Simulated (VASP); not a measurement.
# Ga5As2P3 (P1) in VASP: relaxation of cell and atoms with PBE

Aim: the relaxation of cell and atoms of Ga5As2P3 with PBE.

Program: VASP 6.6.1. These are calculated values, not measurements. Logs are shortened: lines on timing, memory, paths and dates and some standing lists are left out, and cuts for length are marked.

### Step 1. The cell of the first run

The typed cell holds 10 atoms: a = 3.839 Å, b = 3.985 Å, c = 13.862 Å, α = 99.54°, β = 99.84°, γ = 90.59°.

### Step 2. Relaxation of cell and atoms, PBE

The input, INCAR:

```
PREC = Accurate
ENCUT = 600
EDIFF = 1E-6
ISMEAR = 0
SIGMA = 0.1
LREAL = F
LASPH = T
NELM = 80
ALGO = Normal
ISIF = 3
LWAVE = F
LCHARG = F
GGA = PE
IBRION = 2
NSW = 80
EDIFFG = -0.025
KPAR = 4
```

The input, KPOINTS:

```
regular mesh
0
Gamma
  4 4 4
```

The input, POSCAR:

```
Ga5As2P3
1.0
   -0.0204480000     -3.8380429275     -0.0667047589
    3.9843237930      0.0204480000     -0.0471460803
   -2.1488624329      2.1449710944     13.5250267324
Ga P As
5 3 2
Direct
    0.8958733491      0.9262901433      0.7907123926
    0.2848223284      0.3154400863      0.5970171700
    0.6853427096      0.7128488517      0.4073999382
    0.0693971116      0.1204602452      0.2036568815
    0.5226285499      0.4594415243      0.0021402493
    0.2933996496      0.7669808434      0.4957342871
    0.6294302988      0.1510751114      0.3071960910
    0.8463190698      0.2978728096      0.6794657064
    0.0441701156      0.5478682016      0.1138917522
    0.4786168175      0.9517221832      0.9027855316
```

Potentials or basis: VASP PAW PBE potentials, release 64 (Ga_d, P, As).

On the command line:

```
cat potpaw_PBE.64/Ga_d/POTCAR potpaw_PBE.64/P/POTCAR potpaw_PBE.64/As/POTCAR > POTCAR
mpirun -np 4 vasp_std > vasp.out
```

OUTCAR:

```text
PREC = Accurate
   ENCUT = 600
   EDIFF = 1E-6
   ISMEAR = 0
   LREAL = F
   LASPH = T
   NELM = 80
   ISIF = 3
   GGA = PE
   IBRION = 2
   NSW = 80
   EDIFFG = -0.025

 ion  position               nearest neighbor table
   1  0.896  0.926  0.791-   8 2.30  10 2.41  10 2.49   8 2.70
   2  0.285  0.315  0.597-   8 2.20   8 2.27   6 2.40   6 2.46
   3  0.685  0.713  0.407-   6 2.09   7 2.39   7 2.42   6 2.43
   4  0.069  0.120  0.204-   9 2.26   7 2.36   7 2.39   9 2.40
   5  0.523  0.459  0.002-  10 2.24   9 2.30  10 2.57   9 2.59
   6  0.293  0.767  0.496-   3 2.09   2 2.40   3 2.43   2 2.46
   7  0.629  0.151  0.307-   4 2.36   4 2.39   3 2.39   3 2.42
   8  0.846  0.298  0.679-   2 2.20   2 2.27   1 2.30   1 2.70
   9  0.044  0.548  0.114-   4 2.26   5 2.30   4 2.40   5 2.59
  10  0.479  0.952  0.903-   5 2.24   1 2.41   1 2.49   5 2.57

  LATTYP: Found a triclinic cell.
 ALAT       =    13.7367692828
 B/A-ratio  =     0.2900722219
 C/A-ratio  =     0.2794454014
 COS(alpha) =     0.0102516275
 COS(beta)  =     0.1070471664
 COS(gamma) =     0.1701314139

  Lattice vectors:

 A1 = (  -2.1693104329,  -1.6930718331,  13.4583219735)
 A2 = (  -3.9843237930,  -0.0204480000,   0.0471460803)
 A3 = (  -0.0204480000,  -3.8380429275,  -0.0667047589)

Analysis of symmetry for initial positions (statically):
=====================================================================
 Subroutine PRICEL returns:
 Original cell was already a primitive cell.

 Routine SETGRP: Setting up the symmetry group for a
 triclinic supercell.

 Subroutine GETGRP returns: Found  1 space group operations
 (whereof  1 operations were pure point group operations)
 out of a pool of  2 trial point group operations.

The static configuration has the point symmetry C_1 .

Analysis of symmetry for dynamics (positions and initial velocities):
=====================================================================
 Subroutine PRICEL returns:
 Original cell was already a primitive cell.

 Routine SETGRP: Setting up the symmetry group for a
 triclinic supercell.

 Subroutine GETGRP returns: Found  1 space group operations
 (whereof  1 operations were pure point group operations)
 out of a pool of  2 trial point group operations.

The dynamic configuration has the point symmetry C_1 .

 Subroutine INISYM returns: Found  1 space group operations
 (whereof  1 operations are pure point group operations),
 and found     1 'primitive' translations

[... 125 lines left out ...]
   ISMEAR =     0;   SIGMA  =   0.10  broadening in eV -4-tet -1-fermi 0-gaus
   EFERMI_NEDOS =   21; number of points for ismear=-14 and -15
   IALGO  =     38    algorithm
   IMIX   =      4    mixing-type and parameters
     AMIX     =   0.40;   BMIX     =  1.00
     AMIX_MAG =   1.60;   BMIX_MAG =  1.00
  volume/ion in A,a.u.               =      20.59       138.92
  Fermi-wavevector in a.u.,A,eV,Ry     =   1.242515  2.348013 21.005273  1.543844
  Thomas-Fermi vector in A             =   2.376866
   LORBIT       =      0    0 simple, 1 ext, 2 COOP (PROOUT), +10 PAW based schemes
   GGA     = PE    functional components
   LHFCALC =     F    Hartree Fock is set to
   AEXX    =    0.0000 exact exchange contribution
   IVDW    =     0    specifies the selected vdW correction
   LEPSILON=     F    determine dielectric tensor
   LRPA    =     F    only Hartree local field effects (RPA)
 conjugate gradient relaxation of ions
 non-spin polarized calculation
 Gauss-broadening in eV      SIGMA  =   0.10
  energy-cutoff  :      600.00
  volume of cell :      205.86
 maximum number of plane-waves:      6911
 NGX is ok and might be reduce to    32

--------------------------------------- Ionic step        1  -------------------------------------------

 number of electron      90.0000001 magnetization

 Free energy of the ion-electron system (eV)
  ---------------------------------------------------
  ext. energy  EPLUGINS =         0.00000000
  ---------------------------------------------------
  free energy    TOTEN  =       -41.69504183 eV

  energy without entropy =      -41.69503918  energy(sigma->0) =      -41.69504051

------------------------ aborting loop because EDIFF is reached ----------------------------------------

  FORCE on cell =-STRESS in cart. coord.  units (eV):
  Direction    XX          YY          ZZ          XY          YZ          ZX
  --------------------------------------------------------------------------------------
  -------------------------------------------------------------------------------------
  Total        5.5108046     13.8150868     10.3881136     -0.7605626      0.3305949      1.6617868
  in kB       42.8907564    107.5232318     80.8509975     -5.9194816      2.5730301     12.9337361
  external PRESSURE =      77.0883286 kB  Pullay stress =       0.0000000 kB
[... 113 lines left out ...]
  FREE ENERGIE OF THE ION-ELECTRON SYSTEM (eV)
  ---------------------------------------------------
  free  energy   TOTEN  =       -43.2154880354 eV

  energy  without entropy=      -43.2154762087  energy(sigma->0) =      -43.21548212

 E-fermi :   4.4894     XC(G=0):  -9.5516

 val. band max:        4.0234772722   @ k =   0.0000   0.0000   0.0000
 cond. band min:       4.9444249327   @ k =   0.0000   0.0000   0.0000
 fundamental gap:      0.9209476605
 Fermi energy:         4.4894198175

 k-point     1 :       0.0000    0.0000    0.0000
  band No.  band energies     occupation
      1     -10.7425      2.00000
      2     -10.7085      2.00000
      3     -10.6644      2.00000
      4     -10.6614      2.00000
      5     -10.6595      2.00000
      6     -10.6593      2.00000
[... 1357 lines left out ...]
     53       8.7346      0.00000
     54       9.1367      0.00000

 [... further k-points ...]

[... ionic steps 4 to 25 ...]

--------------------------------------- Ionic step       26  -------------------------------------------

 number of electron      89.9999987 magnetization

------------------------ aborting loop because EDIFF is reached ----------------------------------------
[... 83 lines left out ...]
--------------------------------------- Ionic step       28  -------------------------------------------

 number of electron      89.9999986 magnetization

 Free energy of the ion-electron system (eV)
  ---------------------------------------------------
  ext. energy  EPLUGINS =         0.00000000
  ---------------------------------------------------
  free energy    TOTEN  =       -43.61027416 eV

  energy without entropy =      -43.61027416  energy(sigma->0) =      -43.61027416

 E-fermi :   4.4941     XC(G=0):  -9.5539

 val. band max:        4.0276082547   @ k =   0.0000   0.0000   0.0000
 cond. band min:       4.9531151026   @ k =   0.0000   0.0000   0.0000
 fundamental gap:      0.9255068479
 Fermi energy:         4.4940969254

 k-point     1 :       0.0000    0.0000    0.0000
  band No.  band energies     occupation
      1     -10.7397      2.00000
      2     -10.7049      2.00000
      3     -10.6606      2.00000
      4     -10.6570      2.00000
      5     -10.6565      2.00000
      6     -10.6563      2.00000
[... 1396 lines left out ...]
  FREE ENERGIE OF THE ION-ELECTRON SYSTEM (eV)
  ---------------------------------------------------
  free  energy   TOTEN  =       -43.6102741551 eV

  energy  without entropy=      -43.6102741551  energy(sigma->0) =      -43.61027416

 reached required accuracy - stopping structural energy minimisation
```

Run time: 73 min. Hardware: 4 MPI ranks of Oxide Virtual Turin-like, shared host; peak memory 0.62 GiB.

Results:

| Item | Value |
| --- | --- |
| Free energy | -43.6103 eV |
| Relaxed volume | 22.00 Å³/atom |
| Relaxed cell | a = 3.984 Å, b = 3.983 Å, c = 14.147 Å, α = 98.10°, β = 98.09°, γ = 89.98° |
| Space group after relaxing (to 0.1 Å) | I-4m2 (No. 119) |
| Energy gained by relaxing | 191.5 meV/atom |
| Ionic steps | 28 |
| Pressure after relaxing | 0.0 GPa |
| Largest force after relaxing | 0.018 eV/Å |
| Band gap on the k mesh | 0.93 eV |

Forces in eV/Å, atoms in the order of the input:
```
Ga  -0.010  0.000  0.005
Ga   0.003  0.006  0.011
Ga  -0.004 -0.010 -0.002
Ga   0.003  0.005 -0.005
Ga   0.009  0.000 -0.016
P   -0.005 -0.009 -0.011
P   -0.010 -0.003  0.010
P    0.010  0.005  0.013
As   0.000 -0.005  0.002
As   0.003  0.010 -0.008
```

Step by step:
| step | energy change (eV) | largest force (eV/Å) | pressure (GPa) | volume (Å³) |
| --- | --- | --- | --- | --- |
| 1 | 0.0000 | 4.2717 | 7.71 | 205.86 |
| 2 | -1.3519 | 1.1318 | -3.93 | 236.69 |
| 3 | -1.5204 | 1.4635 | -1.72 | 227.12 |
| 4 | -1.7881 | 0.8608 | -0.57 | 222.05 |
| 5 | -1.8277 | 0.5226 | 0.23 | 219.37 |
| 6 | -1.8728 | 0.2001 | 0.19 | 219.45 |
| 7 | -1.8736 | 0.2409 | 0.19 | 219.46 |
| 8 | -1.8851 | 0.1598 | -0.09 | 220.36 |
| 9 | -1.8880 | 0.2410 | -0.31 | 221.08 |
| 10 | -1.8971 | 0.1779 | -0.08 | 220.37 |
| 11 | -1.9027 | 0.1900 | 0.22 | 219.45 |
| 12 | -1.9030 | 0.2050 | 0.31 | 219.20 |
| 13 | -1.9100 | 0.1028 | 0.02 | 220.02 |
| 14 | -1.9109 | 0.0833 | -0.10 | 220.37 |
| 15 | -1.9124 | 0.0513 | 0.06 | 219.98 |
| 16 | -1.9124 | 0.0538 | 0.06 | 219.93 |
| 17 | -1.9132 | 0.0422 | -0.02 | 220.13 |
| 18 | -1.9135 | 0.0489 | -0.06 | 220.27 |
| 19 | -1.9134 | 0.0739 | -0.15 | 220.56 |
| 20 | -1.9136 | 0.0573 | -0.08 | 220.39 |
| 21 | -1.9141 | 0.0426 | -0.02 | 220.30 |
| 22 | -1.9145 | 0.0374 | -0.01 | 220.23 |
| 23 | -1.9149 | 0.0401 | 0.03 | 220.08 |
| 24 | -1.9146 | 0.0578 | 0.14 | 219.80 |
| 25 | -1.9149 | 0.0434 | 0.00 | 220.01 |
| 26 | -1.9149 | 0.0496 | 0.08 | 219.91 |
| 27 | -1.9150 | 0.0451 | 0.01 | 219.98 |
| 28 | -1.9152 | 0.0182 | 0.05 | 219.97 |

Final structure:
```
CELL_PARAMETERS angstrom
0.00050 -3.98370 0.00140
3.98269 -0.00061 0.00036
-1.99335 1.99464 13.86353
ATOMIC_POSITIONS crystal
Ga 0.89691 0.89545 0.79066
Ga 0.29953 0.29893 0.59668
Ga 0.69960 0.70314 0.40319
Ga 0.10413 0.10452 0.20935
Ga 0.49995 0.49802 0.00019
P 0.24845 0.75078 0.49999
P 0.65230 0.15442 0.30617
P 0.84800 0.34676 0.69360
As 0.05193 0.55198 0.10469
As 0.44921 0.94600 0.89548
```

A k mesh can miss the band edges.
